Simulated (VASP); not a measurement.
Set up this calculation in VASP 6.6.1, as the native input.

```
Task                   : single point
Functional             : PBE
Potentials or basis    : VASP PAW PBE potentials, release 64 (Co)
Cutoff                 : 520 eV
k mesh                 : 24 × 24 × 14
Occupations            : gaussian, width 0.1 eV
Spin                   : collinear spin, ferromagnetic start
Starting moments       : [1.84, 1.84] μB
Dipole correction      : no
Further INCAR settings : ALGO = Normal; EDIFF = 1e-06; NBANDS = 20
```

The structure of Co lies in POSCAR:

```
Co
1.0
    2.5188733558      0.0000000000      0.0000000000
   -1.2594366779      2.1814083151      0.0000000000
    0.0000000000      0.0000000000      3.8723946420
Co
2
Direct
    0.6666666553      0.3333333447      0.2500000000
    0.3333333447      0.6666666553      0.7500000000
```

This cell differs from its parent crystal: uniaxial strain along c: -4.0 %, then relaxed in part.

One way to write it, as run:

INCAR

```
SYSTEM = Co
ALGO = Normal
EDIFF = 1E-6
ENCUT = 520
GGA = PE
ISIF = 2
ISMEAR = 0
ISPIN = 2
LASPH = .TRUE.
LCHARG = .FALSE.
LMAXMIX = 4
LORBIT = 11
LREAL = .FALSE.
LWAVE = .FALSE.
MAGMOM = 1.84 1.84
NBANDS = 20
NELM = 150
PREC = Accurate
SIGMA = 0.1
```

KPOINTS

```
k-points
0
G
  24 24 14
  0 0 0
```

Potentials or basis: VASP PAW PBE potentials, release 64 (Co).

Run with:

```sh
$ cat potpaw_PBE.64/Co/POTCAR > POTCAR
$ mpirun -np 1 vasp_std > vasp.out
```

It gave:

```
Pressure                                              : 4.3 GPa
Net moment                                            : 3.16 μB per cell
Site moments                                          : Co +1.60 μB
Valence electrons inside the program's atomic spheres : Co 8.32
```

Caveat: the cell differs from its parent crystal (uniaxial strain along c: -4.0 %, then relaxed in part); the stress differs along the axes, from -1 to 14 GPa.

Run time: 3.3 min on 1 thread of Intel(R) Xeon(R) 6975P-C (Granite Rapids) (shared host), peak memory 0.37 GiB.
